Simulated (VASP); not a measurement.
# Mn (Fd-3m) in VASP: a series of runs

Runs on Mn. Level: PBEsol. Tasks: relaxation of cell and atoms, single point.

All numbers are computed with VASP 6.6.1; they aren't measurements. Logs are shortened: lines on timing, memory, paths and dates and some standing lists are left out, and cuts for length are marked.

## 1. The cell of the first run

Symmetry: Fd-3m, No. 227, cubic system. Conventional cell: a = 5.025 Å, b = 5.025 Å, c = 5.025 Å, α = 90.00°, β = 90.00°, γ = 90.00°. Within 2.9 Å of Mn (site symmetry -43m) lie 4 Mn at 2.18 Å.

This isn't the form of Mn at room conditions, which is a 58-atom cubic cell.

## 2. Relaxation of cell and atoms, PBEsol, collinear spin, ferromagnetic start

INCAR

```
SYSTEM = Mn
ALGO = Normal
EDIFF = 1E-6
EDIFFG = -0.01
ENCUT = 600
GGA = PS
IBRION = 2
ISIF = 3
ISMEAR = -1
ISPIN = 2
LASPH = .True.
LCHARG = .False.
LMAXMIX = 4
LORBIT = 11
LREAL = .False.
LWAVE = .False.
MAGMOM = 3 3
NELM = 150
NSW = 80
PREC = Accurate
SIGMA = 0.05
```

KPOINTS

```
k-points
0
Gamma
  11 11 11
  0 0 0
```

POSCAR

```
Mn
1.0
    0.0000000000      2.5125686141      2.5125686141
    2.5125686141      0.0000000000      2.5125686141
    2.5125686141      2.5125686141      0.0000000000
Mn
2
Direct
    0.1250000000      0.1250000000      0.1250000000
    0.8750000000      0.8750000000      0.8750000000
```

Potentials or basis: VASP PAW PBE potentials, release 64 (Mn_pv).

Launch:

```bash
cat potpaw_PBE.64/Mn_pv/POTCAR > POTCAR
mpirun -np 1 vasp_std > vasp.out
```

OUTCAR:

```text
SYSTEM = Mn
   EDIFF = 1E-6
   EDIFFG = -0.01
   ENCUT = 600
   GGA = PS
   IBRION = 2
   ISIF = 3
   ISMEAR = -1
   ISPIN = 2
   LASPH = .True.
   LORBIT = 11
   LREAL = .False.
   NELM = 150
   NSW = 80
   PREC = Accurate

 ion  position               nearest neighbor table
   1  0.125  0.125  0.125-   2 2.18   2 2.18   2 2.18   2 2.18
   2  0.875  0.875  0.875-   1 2.18   1 2.18   1 2.18   1 2.18

  LATTYP: Found a face centered cubic cell.
 ALAT       =     5.0251372282

  Lattice vectors:

 A1 = (   0.0000000000,   2.5125686141,   2.5125686141)
 A2 = (   2.5125686141,   0.0000000000,   2.5125686141)
 A3 = (   2.5125686141,   2.5125686141,   0.0000000000)

Analysis of symmetry for initial positions (statically):
=====================================================================
 Subroutine PRICEL returns:
 Original cell was already a primitive cell.

 Routine SETGRP: Setting up the symmetry group for a
 face centered cubic supercell.

 Subroutine GETGRP returns: Found 48 space group operations
 (whereof 12 operations were pure point group operations)
 out of a pool of 48 trial point group operations.

The static configuration has the point symmetry D_3d.
 The point group associated with its full space group is O_h .

Analysis of symmetry for dynamics (positions and initial velocities):
=====================================================================
 Subroutine PRICEL returns:
 Original cell was already a primitive cell.

 Routine SETGRP: Setting up the symmetry group for a
 face centered cubic supercell.

 Subroutine GETGRP returns: Found 48 space group operations
 (whereof 12 operations were pure point group operations)
 out of a pool of 48 trial point group operations.

The dynamic configuration has the point symmetry D_3d.
 The point group associated with its full space group is O_h .

Analysis of structural, dynamic, and magnetic symmetry:
=====================================================================
 Subroutine PRICEL returns:
 Original cell was already a primitive cell.

 Routine SETGRP: Setting up the symmetry group for a
 face centered cubic supercell.

 Subroutine GETGRP returns: Found 48 space group operations
 (whereof 12 operations were pure point group operations)
 out of a pool of 48 trial point group operations.

The overall configuration has the point symmetry D_3d.
 The point group associated with its full space group is O_h .

 Subroutine INISYM returns: Found 48 space group operations
 (whereof 12 operations are pure point group operations),
 and found     1 'primitive' translations

----------------------------------------------------------------------------------------

                                     Primitive cell

  volume of cell :      31.7237

  direct lattice vectors                    reciprocal lattice vectors
     0.000000000  2.512568614  2.512568614    -0.198999541  0.198999541  0.198999541
     2.512568614  0.000000000  2.512568614     0.198999541 -0.198999541  0.198999541
     2.512568614  2.512568614  0.000000000     0.198999541  0.198999541 -0.198999541

  length of vectors
     3.553308610  3.553308610  3.553308610     0.344677315  0.344677315  0.344677315

  position of ions in fractional coordinates (direct lattice)
     0.125000000  0.125000000  0.125000000
     0.875000000  0.875000000  0.875000000

  ion indices of the primitive-cell ions
   primitive index   ion index
                 1           1
                 2           2

----------------------------------------------------------------------------------------

 KPOINTS: k-points

Automatic generation of k-mesh.
 Grid dimensions read from file:
 generate k-points for:   11   11   11

 Generating k-lattice:

  Cartesian coordinates                     Fractional coordinates (reciprocal lattice)
    -0.018090867  0.018090867  0.018090867     0.090909091  0.000000000  0.000000000
     0.018090867 -0.018090867  0.018090867     0.000000000  0.090909091  0.000000000
     0.018090867  0.018090867 -0.018090867     0.000000000  0.000000000  0.090909091

  Length of vectors
     0.031334301  0.031334301  0.031334301

  Shift w.r.t. Gamma in fractional coordinates (k-lattice)
     0.000000000  0.000000000  0.000000000

 Subroutine IBZKPT returns following result:
 ===========================================

 Found     56 irreducible k-points:

 Following reciprocal coordinates:
            Coordinates               Weight
  0.000000  0.000000  0.000000      1.000000
  0.090909  0.000000  0.000000      8.000000
  0.181818  0.000000  0.000000      8.000000
  0.272727  0.000000  0.000000      8.000000
  0.363636  0.000000  0.000000      8.000000
  0.454545  0.000000  0.000000      8.000000
[... 16 lines left out ...]
 -0.272727  0.181818  0.000000     24.000000
 -0.181818  0.181818  0.000000     12.000000
 [... further k-points ...]
   k-points           NKPTS =     56   k-points in BZ     NKDIM =     56   number of bands    NBANDS=     20
   number of dos      NEDOS =    301   number of ions     NIONS =      2
   total plane-waves  NPLWV =  21952
   dimension x,y,z NGX =    28 NGY =   28 NGZ =   28
   dimension x,y,z NGXF=    56 NGYF=   56 NGZF=   56
   ions per type =               2
   NGX,Y,Z   is equivalent  to a cutoff of  13.10, 13.10, 13.10 a.u.
   NGXF,Y,Z  is equivalent  to a cutoff of  26.20, 26.20, 26.20 a.u.
 SYSTEM =  Mn
   PREC   = accura    normal or accurate (medium, high low for compatibility)
   ISTART =      0    job   : 0-new  1-cont  2-samecut
   ICHARG =      2    charge: 1-file 2-atom 10-const
   ISPIN  =      2    spin polarized calculation?
   LNONCOLLINEAR =      F non collinear calculations
   LSORBIT =      F    spin-orbit coupling
   LASPH  =      T    aspherical Exc in radial PAW
   ENCUT  =  600.0 eV  44.10 Ry    6.64 a.u.   7.10  7.10  7.10*2*pi/ulx,y,z
   NELM   =    150;   NELMIN=  2; NELMDL= -5     # of ELM steps
   EDIFF  = 0.1E-05   stopping-criterion for ELM
   LREAL  =      F    real-space projection
   EDIFFG = -.1E-01   stopping-criterion for IOM
   NSW    =     80    number of steps for IOM
   IBRION =      2    ionic relax: 0-MD 1-quasi-New 2-CG
   NFREE  =      1    steps in history (QN), initial steepest desc. (CG)
   ISIF   =      3    stress and relaxation
   ISYM   =      2    0-nonsym 1-usesym 2-fastsym
   POTIM  = 0.5000    time-step for ionic-motion
   TEBEG  =    0.0;   TEEND  =   0.0 temperature during run
   PSTRESS=    0.0 pullay stress
   NELECT =      26.0000    total number of electrons
   NUPDOWN=      -1.0000    fix difference up-down
   EMIN   =  10.00;   EMAX   =-10.00  energy-range for DOS
   EFERMI =   0.00;   METHOD = LEGACY
   ISMEAR =    -1;   SIGMA  =   0.05  broadening in eV -4-tet -1-fermi 0-gaus
   EFERMI_NEDOS =   21; number of points for ismear=-14 and -15
   IALGO  =     38    algorithm
   IMIX   =      4    mixing-type and parameters
     AMIX     =   0.40;   BMIX     =  1.00
     AMIX_MAG =   1.60;   BMIX_MAG =  1.00
  volume/ion in A,a.u.               =      15.86       107.04
  Fermi-wavevector in a.u.,A,eV,Ry     =   1.532044  2.895144 31.935051  2.347160
  Thomas-Fermi vector in A             =   2.639305
   LORBIT       =     11    0 simple, 1 ext, 2 COOP (PROOUT), +10 PAW based schemes
   GGA     = PS    functional components
   LHFCALC =     F    Hartree Fock is set to
   AEXX    =    0.0000 exact exchange contribution
   IVDW    =     0    specifies the selected vdW correction
   LEPSILON=     F    determine dielectric tensor
   LRPA    =     F    only Hartree local field effects (RPA)
 conjugate gradient relaxation of ions
 spin polarized calculation
  energy-cutoff  :      600.00
  volume of cell :       31.72
 maximum number of plane-waves:      1069
   NGX = 15   NGY = 15   NGZ = 15

--------------------------------------- Ionic step        1  -------------------------------------------

 number of electron      26.0000012 magnetization       0.0032644

 number of electron      26.0000012 magnetization      -0.0006008

 Free energy of the ion-electron system (eV)
  ---------------------------------------------------
  ext. energy  EPLUGINS =         0.00000000
  ---------------------------------------------------
  free energy    TOTEN  =       -16.37577025 eV

  energy without entropy =      -16.36229877  energy(sigma->0) =      -16.36903451

------------------------ aborting loop because EDIFF is reached ----------------------------------------

  FORCE on cell =-STRESS in cart. coord.  units (eV):
  Direction    XX          YY          ZZ          XY          YZ          ZX
  --------------------------------------------------------------------------------------
  -------------------------------------------------------------------------------------
  Total       -2.2462780     -2.2462780     -2.2462780      0.0000000     -0.0000000      0.0000000
  in kB     -113.4462887   -113.4462887   -113.4462887      0.0000000     -0.0000000      0.0000000
  external PRESSURE =    -113.4462887 kB  Pullay stress =       0.0000000 kB
[... 99 lines left out ...]
--------------------------------------- Ionic step        4  -------------------------------------------

 number of electron      26.0000002 magnetization       0.0000006

 number of electron      26.0000002 magnetization      -0.0000002

 Free energy of the ion-electron system (eV)
  ---------------------------------------------------
  ext. energy  EPLUGINS =         0.00000000
  ---------------------------------------------------
  free energy    TOTEN  =       -16.47251249 eV

  energy without entropy =      -16.45968614  energy(sigma->0) =      -16.46609932

 E-fermi :   6.2962     XC(G=0): -12.0760

 val. band max:        6.2740823298   @ k =  -0.4545   0.4545   0.0000
 cond. band min:       6.2991925565   @ k =   0.1818   0.0000   0.0000
 fundamental gap:      0.0251102267
 Fermi energy:         6.2962170900

 spin component 1

 k-point     1 :       0.0000    0.0000    0.0000
  band No.  band energies     occupation
      1     -41.4914      1.00000
      2     -41.4914      1.00000
      3     -41.4914      1.00000
      4     -40.6913      1.00000
      5     -40.6913      1.00000
      6     -40.6913      1.00000
[... 12 lines left out ...]
     19      21.1647      0.00000
[... 515 lines left out ...]
      6     -40.5781      1.00000
[... 12 lines left out ...]
     19      14.6253      0.00000
     20      19.5397      0.00000

 [... further k-points ...]

 spin component 2

 k-point     1 :       0.0000    0.0000    0.0000
  band No.  band energies     occupation
      1     -41.4914      1.00000
      2     -41.4914      1.00000
      3     -41.4914      1.00000
      4     -40.6913      1.00000
      5     -40.6913      1.00000
      6     -40.6913      1.00000
[... 12 lines left out ...]
     19      21.1647      0.00000
[... 559 lines left out ...]
  FREE ENERGIE OF THE ION-ELECTRON SYSTEM (eV)
  ---------------------------------------------------
  free  energy   TOTEN  =       -16.4725124901 eV

  energy  without entropy=      -16.4596861413  energy(sigma->0) =      -16.46609932

 reached required accuracy - stopping structural energy minimisation

 total charge

# of ion       s       p       d       tot
------------------------------------------
    1        0.498   6.277   5.348  12.123
    2        0.498   6.277   5.348  12.123
--------------------------------------------------
tot          0.995  12.554  10.697  24.245

 magnetization (x)

# of ion       s       p       d       tot
------------------------------------------
    1       -0.000   0.000   0.000   0.000
    2       -0.000   0.000   0.000   0.000
--------------------------------------------------
tot         -0.000   0.000   0.000   0.000
```

It took 1.9 min on 1 thread of AMD EPYC 9R45 (Zen 5), shared host; peak memory 0.18 GiB.

Results:

```yaml
Free_energy: -16.4725 eV
Relaxed_volume: 14.59 Å³/atom
Relaxed_cell: a = 3.456 Å, b = 3.456 Å, c = 3.456 Å, α = 60.00°, β = 60.00°, γ = 60.00°
Space_group_after_relaxing_to_0.1_Å: Fd-3m (No. 227)
Energy_gained_by_relaxing: 48.4 meV/atom
Ionic_steps: 4
Pressure_after_relaxing: 0.0 GPa
Band_gap_on_the_k_mesh: zero (filled and empty bands overlap)
Net_moment: 0.00 μB per cell
Valence_electrons_inside_the_program's_atomic_spheres: Mn 12.12
```

The path:
```tsv
step	energy change (eV)	largest force (eV/Å)	pressure (GPa)	volume (Å³)
1	0.0000	0.0000	-11.34	31.72
2	0.0156	0.0000	16.54	26.84
3	-0.0967	0.0000	-0.25	29.23
4	-0.0967	0.0000	0.01	29.18
```

Final structure:
```
Mn
1.0
     0.00000    2.44349    2.44349
     2.44349    0.00000    2.44349
     2.44349    2.44349    0.00000
Mn
2
Direct
  0.12500 0.12500 0.12500
  0.87500 0.87500 0.87500
```

Levels at points of the mesh, in eV from the Fermi level:
Spin up:
```
           k point  band 11  band 12  band 13  band 14  band 15  band 16
(0.00, 0.00, 0.00)    -1.76    -1.76     0.45     0.45     0.45     2.38
```
Spin down:
```
           k point  band 10  band 11  band 12  band 13  band 14  band 15  band 16  band 17
(0.00, 0.00, 0.00)    -1.76    -1.76    -1.76     0.45     0.45     0.45     2.38     2.38
```

Caveat: the moments typed at the start vanished in this run; the PAW data sets were made with another functional, which shifts forces and pressure a little.

[end of part 1 of 2]

The gap in the log of VASP goes by the Fermi energy; the results here count the filled bands.